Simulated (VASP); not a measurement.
## LiNbO3: single point with LDA

LiNbO3:

```
Li Nb O
1.0
     2.56203    1.47919    4.51843
    -2.56203    1.47919    4.51843
     0.00000   -2.95838    4.51843
Li Nb O
2 2 6
Direct
  0.23597 0.26403 0.19369
  0.73597 0.76403 0.69369
  0.00000 0.00000 0.00000
  0.50000 0.50000 0.50000
  0.12543 0.37457 0.75000
  0.75000 0.12543 0.37457
  0.37457 0.75000 0.12543
  0.87457 0.62543 0.25000
  0.25000 0.87457 0.62543
  0.62543 0.25000 0.87457
```

This cell differs from its parent crystal: all Li atoms moved +0.312 Å, as atom 1 towards its neighbour atom 5 (O) at 2.775 Å.

```yaml
Program: VASP 6.6.1
Task: single point
Functional: LDA
Potentials_or_basis: VASP PAW LDA potentials, release 64 (Li_sv, Nb_sv, O)
Cutoff: 520 eV
k_mesh: 6 × 6 × 6
Occupations: gaussian, width 0.05 eV
Spin: no spin polarisation
Dipole_correction: no
Further_INCAR_settings: ALGO = Normal; EDIFF = 1e-06; NBANDS = 45
```

* Largest force: 1.100 eV/Å
* Band gap on the k mesh: 2.57 eV (least direct gap 2.67 eV)

Forces in eV/Å, atoms in the order of the input:
```
Li   0.181 -0.631 -0.072
Li   0.485 -0.983 -0.097
Nb   0.040  0.416 -0.274
Nb  -0.301  0.272 -0.276
O   -0.083 -0.119  0.228
O   -0.152  0.562  0.150
O   -0.116  0.182 -0.007
O   -0.122 -0.131  0.237
O    0.099  0.166  0.086
O   -0.031  0.266  0.025
```

Levels at points of the mesh, in eV from the valence-band top:
```
           k point  band 30  band 31  band 32  band 33  band 34  band 35  band 36  band 37  band 38  band 39
(0.00, 0.00, 0.00)    -0.31    -0.27    -0.24    -0.20    -0.04     2.63     2.64     2.81     4.86     4.87
(0.50, 0.00, 0.00)    -0.43    -0.36    -0.33    -0.23    -0.20     4.26     4.26     4.31     4.33     4.53
(0.00, 0.50, 0.00)    -0.47    -0.33    -0.32    -0.24    -0.22     4.27     4.27     4.31     4.33     4.52
(0.00, 0.00, 0.50)    -0.47    -0.36    -0.34    -0.22    -0.21     4.25     4.25     4.31     4.32     4.54
(0.50, 0.50, 0.00)    -1.09    -0.92    -0.45    -0.32    -0.26     2.59     3.68     4.08     4.52     5.23
(0.50, 0.00, 0.50)    -1.07    -0.89    -0.46    -0.44    -0.22     2.57     3.68     4.08     4.51     5.25
(0.00, 0.50, 0.50)    -1.06    -0.91    -0.44    -0.36    -0.25     2.58     3.69     4.08     4.51     5.24
(0.50, 0.50, 0.50)    -0.64    -0.38    -0.37    -0.31    -0.30     4.29     4.30     4.61     4.61     4.66
```

Wall time 11 min on 1 thread of Intel Xeon 8481C, on a shared host, peak memory 0.48 GiB.

Caveat: the cell differs from its parent crystal (all Li atoms moved +0.312 Å, as atom 1 towards its neighbour atom 5 (O) at 2.775 Å); forces of over 1 eV/Å act on the atoms, so gaps and moduli don't describe the material at rest. A k mesh can miss the band edges.
